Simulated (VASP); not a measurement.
**H3W8C9: single point with LDA**

The system is H3W8C9, a slab with vacuum.

```
CELL_PARAMETERS angstrom
5.71566 0.00000 0.00000
0.00000 5.61040 0.00000
0.00000 0.00000 16.12492
ATOMIC_POSITIONS crystal
W 0.00000 0.00000 0.06202
W 0.24901 0.99921 0.20722
W 0.00000 0.50000 0.06202
W 0.25632 0.50330 0.21371
W 0.50000 0.00000 0.06202
W 0.75208 0.00063 0.20982
W 0.50000 0.50000 0.06202
W 0.75139 0.49880 0.21168
C 0.01470 0.25061 0.15134
C 0.20637 0.24474 0.30973
C 0.99474 0.74760 0.15969
C 0.34460 0.80539 0.32836
C 0.50890 0.25249 0.15995
C 0.97841 0.24676 0.27837
C 0.49422 0.74966 0.15216
C 0.54813 0.75781 0.28189
C 0.31000 0.05844 0.36731
H 0.25783 0.65849 0.36241
H 0.48425 0.11766 0.38827
H 0.19704 0.03836 0.42224
```

```json
{
  "Program": "VASP 6.6.1",
  "Task": "single point",
  "Functional": "LDA",
  "Potentials or basis": "VASP PAW LDA potentials, release 64 (W_sv, C, H)",
  "Cutoff": "520 eV",
  "k mesh": "4 × 5 × 1",
  "Occupations": "gaussian, width 0.1 eV",
  "Spin": "no spin polarisation"
}
```

```json
{"Largest force": "0.662 eV/Å", "Band gap on the k mesh": "zero (an odd number of electrons rules out a gap without spin polarisation)"}
```

Forces on the atoms (eV/Å):
```
W   -0.022 -0.518 -0.411
W   -0.004 -0.026  0.042
W    0.013  0.553 -0.128
W   -0.005  0.030  0.053
W    0.003  0.423 -0.183
W   -0.008 -0.005  0.074
W   -0.015 -0.459  0.133
W    0.001  0.006  0.080
C   -0.008  0.004  0.034
C    0.040  0.037  0.104
C    0.014 -0.007  0.006
C    0.001  0.001  0.046
C    0.000 -0.003 -0.003
C   -0.037  0.001  0.039
C    0.005 -0.005  0.033
C    0.040 -0.021  0.006
C   -0.011  0.010 -0.007
H   -0.030 -0.037  0.018
H    0.052  0.013  0.020
H   -0.033  0.002  0.044
```

Levels at points of the mesh, in eV from the Fermi level:
| k point | band 74 | band 75 | band 76 | band 77 | band 78 | band 79 |
| --- | --- | --- | --- | --- | --- | --- |
| (0.00, 0.00, 0.00) | -0.22 | -0.10 | 0.44 | 0.48 | 0.61 | 1.26 |
| (0.50, 0.00, 0.00) | -0.26 | -0.22 | -0.22 | 0.14 | 0.44 | 0.87 |

It took 44 min on 1 thread of Intel Xeon 8259CL, with other jobs on the host, peak memory 0.61 GiB.

Caveat: there is no dipole correction, which matters where the two faces differ; spin-orbit coupling is left out, which moves the levels of the heavy elements; an odd number of electrons without spin polarisation forces a metal; a magnetic or distorted state may lie lower.
